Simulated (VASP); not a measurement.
# NdIn4Ir (P1) in VASP: density of states with PBE

Aim: the density of states of NdIn4Ir with PBE.

Program: VASP 6.6.1. These are calculated values, not measurements. Logs are shortened: lines on timing, memory, paths and dates and some standing lists are left out, and cuts for length are marked.

## 1. The cell of the first run

The typed cell holds 12 atoms: a = 4.657 Å, b = 9.285 Å, c = 7.059 Å, α = 88.72°, β = 90.41°, γ = 74.83°.

## 2. Density of states, PBE

File POSCAR:

```
NdIn4Ir
1.0
    4.6564080000     -0.0270210000      0.0163520000
    2.3787250000     -8.9742080000     -0.0996330000
   -0.0261860000     -0.0923400000     -7.0584930000
Nd Ir In
2 2 8
Direct
    0.3736900000      0.2628570000      0.7462590000
    0.5960530000      0.7306410000      0.2678920000
    0.7104990000      0.5591390000      0.7687150000
    0.2952180000      0.4164170000      0.2391920000
    0.1394020000      0.6381830000      0.9684950000
    0.8439850000      0.3714780000      0.4587850000
    0.8075250000      0.3554870000      0.0366970000
    0.1857260000      0.6458380000      0.5212740000
    0.5444880000      0.8545360000      0.7524580000
    0.4144990000      0.1354490000      0.2597670000
    0.9925760000      0.0007620000      0.9833720000
    0.9824050000      0.0064930000      0.4885480000
```

File INCAR.step1:

```
SYSTEM = NdIn4Ir
ALGO = Normal
EDIFF = 1E-6
ENCUT = 520
GGA = PE
ISIF = 2
ISMEAR = -1
LASPH = .True.
LCHARG = .True.
LMAXMIX = 6
LREAL = .False.
LWAVE = .False.
NBANDS = 87
NELM = 100
PREC = Accurate
SIGMA = 0.1
```

File KPOINTS.step1:

```
Automatic mesh
0
Gamma
  4 2 3
  0 0.5 0
```

File INCAR.step2:

```
SYSTEM = NdIn4Ir
ALGO = Normal
EDIFF = 1E-6
ENCUT = 520
GGA = PE
ICHARG = 11
ISIF = 2
ISMEAR = 0
LASPH = .True.
LCHARG = .False.
LMAXMIX = 6
LORBIT = 10
LREAL = .False.
LWAVE = .False.
NEDOS = 1001
NELM = 100
PREC = Accurate
SIGMA = 0.1
```

File KPOINTS.step2:

```
k-points
0
Gamma
  6 3 5
  0 0 0
```

Potentials or basis: VASP PAW PBE potentials, release 64 (Nd, Ir, In_d).

Run with:

```
$ cat potpaw_PBE.64/Nd/POTCAR potpaw_PBE.64/Ir/POTCAR potpaw_PBE.64/In_d/POTCAR > POTCAR
$ cp INCAR.step1 INCAR
$ cp KPOINTS.step1 KPOINTS
$ mpirun -np 1 vasp_std > vasp.out
$ cp INCAR.step2 INCAR
$ cp KPOINTS.step2 KPOINTS
$ mpirun -np 1 vasp_std > vasp.out
```

OUTCAR:

```text
SYSTEM = NdIn4Ir
   EDIFF = 1E-6
   ENCUT = 520
   GGA = PE
   ICHARG = 11
   ISIF = 2
   ISMEAR = 0
   LASPH = .True.
   LORBIT = 10
   LREAL = .False.
   NELM = 100
   PREC = Accurate

 ion  position               nearest neighbor table
   1  0.374  0.263  0.746-   6 3.12   7 3.15   7 3.30   6 3.33  11 3.62  10 3.65   9 3.66  12 3.71
                            11 3.74   8 3.75   5 3.75  10 3.78
   2  0.596  0.731  0.268-   8 2.87   8 3.18   5 3.26   5 3.27   6 3.47   9 3.62  10 3.63  12 3.68
                            11 3.77   7 3.77   9 3.78
   3  0.710  0.559  0.769-   7 2.60   9 2.65   5 2.70   6 2.80   8 2.92   5 2.95   8 3.09
   4  0.295  0.416  0.239-  10 2.52   7 2.73   5 2.73   6 2.73   7 2.86   8 2.90   6 2.91
   5  0.139  0.638  0.968-   3 2.70   4 2.73   3 2.95   8 3.17  11 3.26   2 3.26   2 3.27   9 3.31
                             7 3.40   9 3.44   7 3.53   1 3.75   8 3.91
   6  0.844  0.371  0.459-   4 2.73   3 2.80   4 2.91   7 2.99   1 3.12  12 3.28  10 3.31   1 3.33
                             8 3.37   2 3.47   8 3.47  10 3.63
   7  0.808  0.355  0.037-   3 2.60   4 2.73   4 2.86   6 2.99   1 3.15  11 3.21   1 3.30  10 3.38
                             5 3.40  10 3.44   5 3.53   2 3.77
   8  0.186  0.646  0.521-   2 2.87   4 2.90   3 2.92   3 3.09   5 3.17   2 3.18  12 3.23   9 3.32
                             6 3.37   6 3.47   9 3.54   1 3.75   5 3.91
   9  0.544  0.855  0.752-   3 2.65  11 3.07  12 3.19  11 3.22   5 3.31   8 3.32  12 3.33   5 3.44
                             8 3.54   2 3.62   1 3.66   2 3.78
  10  0.414  0.135  0.260-   4 2.52  12 3.04  12 3.05  11 3.25   6 3.31  11 3.32   7 3.38   7 3.44
                             6 3.63   2 3.63   1 3.65   1 3.78
  11  0.993  0.001  0.983-   9 3.07   7 3.21   9 3.22  10 3.25   5 3.26  10 3.32  12 3.49  12 3.57
                             1 3.62   1 3.74   2 3.77
  12  0.982  0.006  0.489-  10 3.04  10 3.05   9 3.19   8 3.23   6 3.28   9 3.33  11 3.49  11 3.57
                             2 3.68   1 3.71

  LATTYP: Found a triclinic cell.
 ALAT       =     9.2332793514
 B/A-ratio  =     0.5043186645
 C/A-ratio  =     0.7645328681
 COS(alpha) =     0.0071448368
 COS(beta)  =     0.0261511273
 COS(gamma) =     0.2410973121

  Lattice vectors:

 A1 = (  -2.2776830000,  -8.9471870000,  -0.1159850000)
 A2 = (  -4.6564080000,   0.0270210000,  -0.0163520000)
 A3 = (  -0.0261860000,  -0.0923400000,  -7.0584930000)

Analysis of symmetry for initial positions (statically):
=====================================================================
 Subroutine PRICEL returns:
 Original cell was already a primitive cell.

 Routine SETGRP: Setting up the symmetry group for a
 triclinic supercell.

 Subroutine GETGRP returns: Found  1 space group operations
 (whereof  1 operations were pure point group operations)
 out of a pool of  2 trial point group operations.

The static configuration has the point symmetry C_1 .

Analysis of symmetry for dynamics (positions and initial velocities):
=====================================================================
 Subroutine PRICEL returns:
 Original cell was already a primitive cell.

 Routine SETGRP: Setting up the symmetry group for a
 triclinic supercell.

 Subroutine GETGRP returns: Found  1 space group operations
 (whereof  1 operations were pure point group operations)
 out of a pool of  2 trial point group operations.

The dynamic configuration has the point symmetry C_1 .

 Subroutine INISYM returns: Found  1 space group operations
 (whereof  1 operations are pure point group operations),
 and found     1 'primitive' translations

----------------------------------------------------------------------------------------

                                     Primitive cell

  volume of cell :     294.4533

  direct lattice vectors                    reciprocal lattice vectors
     4.656408000 -0.027021000  0.016352000     0.215094182  0.057030520 -0.001544048
     2.378725000 -8.974208000 -0.099633000    -0.000652862 -0.111619734  0.001462644
    -0.026186000 -0.092340000 -7.058493000     0.000507512  0.001707669 -0.141697523

  length of vectors
     4.656515112  9.284646929  7.059145544     0.222531731  0.111631226  0.141708722

  position of ions in fractional coordinates (direct lattice)
     0.373690000  0.262857000  0.746259000
[... 78 lines left out ...]
  0.166667 -0.333333  0.200000      2.000000
 [... further k-points ...]
   k-points           NKPTS =     46   k-points in BZ     NKDIM =     46   number of bands    NBANDS=     90
   number of dos      NEDOS =   1001   number of ions     NIONS =     12
   total plane-waves  NPLWV = 136080
   dimension x,y,z NGX =    36 NGY =   70 NGZ =   54
   dimension x,y,z NGXF=    72 NGYF=  140 NGZF=  108
   ions per type =               2   2   8
   NGX,Y,Z   is equivalent  to a cutoff of  12.85, 12.53, 12.72 a.u.
   NGXF,Y,Z  is equivalent  to a cutoff of  25.71, 25.07, 25.43 a.u.
 SYSTEM =  NdIn4Ir
   PREC   = accura    normal or accurate (medium, high low for compatibility)
   ISTART =      0    job   : 0-new  1-cont  2-samecut
   ICHARG =     11    charge: 1-file 2-atom 10-const
   ISPIN  =      1    spin polarized calculation?
   LNONCOLLINEAR =      F non collinear calculations
   LSORBIT =      F    spin-orbit coupling
   LASPH  =      T    aspherical Exc in radial PAW
   ENCUT  =  520.0 eV  38.22 Ry    6.18 a.u.   8.66 17.26 13.13*2*pi/ulx,y,z
   NELM   =    100;   NELMIN=  2; NELMDL=  0     # of ELM steps
   EDIFF  = 0.1E-05   stopping-criterion for ELM
   LREAL  =      F    real-space projection
   EDIFFG = 0.1E-04   stopping-criterion for IOM
   NSW    =      0    number of steps for IOM
   IBRION =     -1    ionic relax: 0-MD 1-quasi-New 2-CG
   NFREE  =      0    steps in history (QN), initial steepest desc. (CG)
   ISIF   =      2    stress and relaxation
   ISYM   =      2    0-nonsym 1-usesym 2-fastsym
   POTIM  = 0.5000    time-step for ionic-motion
   TEBEG  =    0.0;   TEEND  =   0.0 temperature during run
   PSTRESS=    0.0 pullay stress
   NELECT =     150.0000    total number of electrons
   NUPDOWN=      -1.0000    fix difference up-down
   EMIN   =  10.00;   EMAX   =-10.00  energy-range for DOS
   EFERMI =   0.00;   METHOD = LEGACY
   ISMEAR =     0;   SIGMA  =   0.10  broadening in eV -4-tet -1-fermi 0-gaus
   EFERMI_NEDOS =   21; number of points for ismear=-14 and -15
   IALGO  =     38    algorithm
   IMIX   =      4    mixing-type and parameters
     AMIX     =   0.40;   BMIX     =  1.00
     AMIX_MAG =   1.60;   BMIX_MAG =  1.00
  volume/ion in A,a.u.               =      24.54       165.59
  Fermi-wavevector in a.u.,A,eV,Ry     =   1.307474  2.470768 23.259007  1.709489
  Thomas-Fermi vector in A             =   2.438206
   LORBIT       =     10    0 simple, 1 ext, 2 COOP (PROOUT), +10 PAW based schemes
   GGA     = PE    functional components
   LHFCALC =     F    Hartree Fock is set to
   AEXX    =    0.0000 exact exchange contribution
   IVDW    =     0    specifies the selected vdW correction
   LEPSILON=     F    determine dielectric tensor
   LRPA    =     F    only Hartree local field effects (RPA)
 non-spin polarized calculation
 Gauss-broadening in eV      SIGMA  =   0.10
  energy-cutoff  :      520.00
  volume of cell :      294.45
 maximum number of plane-waves:      7948
 NGX is ok and might be reduce to    36

 number of electron     149.9999998 magnetization

 Free energy of the ion-electron system (eV)
  ---------------------------------------------------
  ext. energy  EPLUGINS =         0.00000000
  ---------------------------------------------------
  free energy    TOTEN  =       -50.91682873 eV

  energy without entropy =      -50.57919808  energy(sigma->0) =      -50.74801341

 E-fermi :   7.2904     XC(G=0): -10.7086

 val. band max:        7.2903572885   @ k =  -0.0000  -0.3333   0.2000
 cond. band min:       7.2905716133   @ k =  -0.3333   0.3333   0.4000
 fundamental gap:      0.0002143248
 Fermi energy:         7.2903933480

 k-point     1 :       0.0000    0.0000    0.0000
  band No.  band energies     occupation
      1     -29.9629      2.00000
      2     -29.9435      2.00000
      3     -11.3993      2.00000
      4     -11.3483      2.00000
      5     -11.2835      2.00000
      6     -11.2735      2.00000
[... 2149 lines left out ...]
     86       7.9223      0.00000
     87       8.1229      0.00000

 [... further k-points ...]

 [bands above 87 left out]

------------------------ aborting loop because EDIFF is reached ----------------------------------------

  FORCE on cell =-STRESS in cart. coord.  units (eV):
  Direction    XX          YY          ZZ          XY          YZ          ZX
  --------------------------------------------------------------------------------------
  -------------------------------------------------------------------------------------
  Total      -22.1714266    -28.4041522    -23.3271805     -0.0333963     -3.7590506      0.3211993
  in kB     -120.6390328   -154.5525016   -126.9277138     -0.1817156    -20.4537235      1.7477078
  external PRESSURE =    -134.0397494 kB  Pullay stress =       0.0000000 kB

 VOLUME and BASIS-vectors are now :
 -----------------------------------------------------------------------------
  energy-cutoff  :      520.00
  volume of cell :      294.45
      direct lattice vectors                 reciprocal lattice vectors
     4.656408000 -0.027021000  0.016352000     0.215094182  0.057030520 -0.001544048
     2.378725000 -8.974208000 -0.099633000    -0.000652862 -0.111619734  0.001462644
    -0.026186000 -0.092340000 -7.058493000     0.000507512  0.001707669 -0.141697523

 POSITION                                       TOTAL-FORCE (eV/Angst)
 -----------------------------------------------------------------------------------
      2.34578     -2.43794     -5.28754         0.067625      0.216518     -0.112542
      4.50644     -6.59777     -1.95396         0.834253     -0.769975      1.034004
      4.61828     -5.10801     -5.47006        -0.332368     -0.073332      1.577775
      2.35893     -3.76708     -1.72500         0.118210     -1.754776     -0.660998
      2.14181     -5.82038     -6.89742         0.615051      0.281903      0.296227
      4.80157     -3.39889     -3.26154        -0.827995     -0.348053     -0.060144
      4.60481     -3.21542     -0.28124         0.428684      0.178183     -0.644798
      2.38744     -5.84904     -3.74072        -1.010128      1.065957     -1.341905
      4.54836     -7.75298     -5.38746         0.187116     -0.484300     -0.008302
      2.24547     -1.25073     -1.84028         0.114738      1.507055      0.270551
      4.59790     -0.12446     -6.92497        -0.118999     -0.019323     -0.152093
      4.57713     -0.12993     -3.43300        -0.076186      0.200144     -0.197774
 -----------------------------------------------------------------------------------
    total drift:                               -0.017481     -0.000698     -0.031282

  FREE ENERGIE OF THE ION-ELECTRON SYSTEM (eV)
  ---------------------------------------------------
  free  energy   TOTEN  =       -50.9168287270 eV

  energy  without entropy=      -50.5791980836  energy(sigma->0) =      -50.74801341

 total charge

# of ion       s       p       d       f       tot
--------------------------------------------------
    1        1.969   5.366   0.461   3.070  10.867
    2        1.970   5.362   0.505   3.108  10.945
    3        0.623   0.444   7.184   0.000   8.251
    4        0.629   0.459   7.221   0.000   8.310
    5        0.882   0.726   9.874   0.000  11.482
    6        0.881   0.741   9.873   0.000  11.495
    7        0.886   0.775   9.884   0.000  11.544
    8        0.908   0.707   9.859   0.000  11.474
    9        0.919   0.645   9.860   0.000  11.423
   10        0.924   0.686   9.869   0.000  11.479
   11        0.924   0.583   9.840   0.000  11.347
   12        0.923   0.594   9.843   0.000  11.360
--------------------------------------------------
tot         12.438  17.088  94.272   6.178 129.977
```

It took 1.6 h on 1 thread of Intel Xeon Platinum 8259CL at 2.50GHz (Skylake/Cascade Lake), shared host; peak memory 1 GiB.

What came out:

```yaml
Valence_electrons_inside_the_program's_atomic_spheres: Nd 10.87, 10.95; Ir 8.25, 8.31; In 11.48, 11.49, 11.54, 11.47, 11.42, 11.35, 11.36
```

Caveat: spin-orbit coupling is left out, which moves the levels of the heavy elements; without U or exact exchange the f levels are misplaced, which can close gaps and shift moments and volumes.
